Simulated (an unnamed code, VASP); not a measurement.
**Two plane-wave programs on MnHg**

Contents of INCAR:

```
SYSTEM = MnHg
ALGO = Normal
EDIFF = 1E-6
ENCUT = 520
GGA = PE
ISIF = 2
ISMEAR = -1
ISPIN = 2
LASPH = .True.
LCHARG = .True.
LELF = .True.
LMAXMIX = 4
LORBIT = 11
LREAL = .False.
LVHAR = .True.
LWAVE = .False.
MAGMOM = 4 -4 0 0
NBANDS = 37
NELM = 150
PREC = Accurate
SIGMA = 0.1
```

Contents of KPOINTS:

```
k-points
0
Gamma
  9 9 9
  0 0 0
```

Contents of POSCAR:

```
MnHg
1.0
    3.3150000000      3.3150000000      0.0000000000
    3.3150000000      0.0000000000      3.3150000000
    3.3150000000      0.0000000000     -3.3150000000
Mn Hg
2 2
Direct
    0.5000000000      0.2500000000      0.7500000000
    0.5000000000      0.7500000000      0.2500000000
    0.0000000000      0.0000000000      0.0000000000
    0.0000000000      0.5000000000      0.5000000000
```

Input for the unnamed code:

```yaml
crystal:
  lattice:
    - [3.315, 3.315, 0.0]
    - [3.315, 0.0, 3.315]
    - [3.315, 0.0, -3.315]
  atoms:
    - { symbol: Mn, position: [0.5, 0.25, 0.75], spin: 4.0 }
    - { symbol: Mn, position: [0.5, 0.75, 0.25], spin: -4.0 }
    - { symbol: Hg, position: [0.0, 0.0, 0.0] }
    - { symbol: Hg, position: [0.0, 0.5, 0.5] }
magnetization:
  spin_polarized: true
kpoints:
  mp_grid: { grid: [9, 9, 9] }
scf:
  occupations: { method: fermi_dirac, width: 0.1 }
  lower_state_search: "off"
hamiltonian:
  xc: pbe
  pseudopotentials: { kind: paw }
output:
  forces: true
  stress: true
  eigenvalues: true
  populations: true
  write_density: true
  write_potential: true
  elf: true
  volumetric_format: npy
```

Alike in both runs: task single point; functional PBE; k mesh 9 × 9 × 9; occupations fermi-dirac, width 0.1 eV; collinear spin.

|  | VASP | unnamed code |
| --- | --- | --- |
| version | VASP 6.6.1 | unnamed code |
| potentials or method | VASP PAW PBE potentials, release 64 (Mn_pv, Hg) | PAW with the unnamed code's default frozen-core files, scalar-relativistic |
| plane-wave cutoff (eV) | 520 | 420 |
| valence electrons in the cell | 50 | 70 |

```csv
,VASP,unnamed code,unnamed code less VASP
pressure (GPa),-0.3,-0.8,-0.48
net moment per atom (μB),0.00,0.00,0.000
size of the moment on the site where the two differ most (μB),3.82,3.89,+0.071
```

Site moments also hang on the region over which each program counts them. VASP's potentials hold 50 valence electrons a cell and the unnamed code's 70, so a difference there can come from the potentials and not from the codes.

Spin-orbit coupling is off throughout.

Cost of the runs:

|  | unnamed code | VASP |
| --- | --- | --- |
| wall time | 2.9 s | not given |
| run on | 2 threads | 1 core |
| processor | Intel Xeon 6975P-C (Granite Rapids) | Intel Xeon 6975P-C (Granite Rapids) |
| launch command | `dft run input.yaml --threads 2 --pin off --max-ram 6144MiB --backend cpu --events-out ev --progress --plain --runs-dir out` | `mpirun -np 1 vasp_std > vasp.out` |

Each time is that of a single run on a host shared with other jobs, which can slow it. A time includes anything else that the run computed. The unnamed code was a development build.
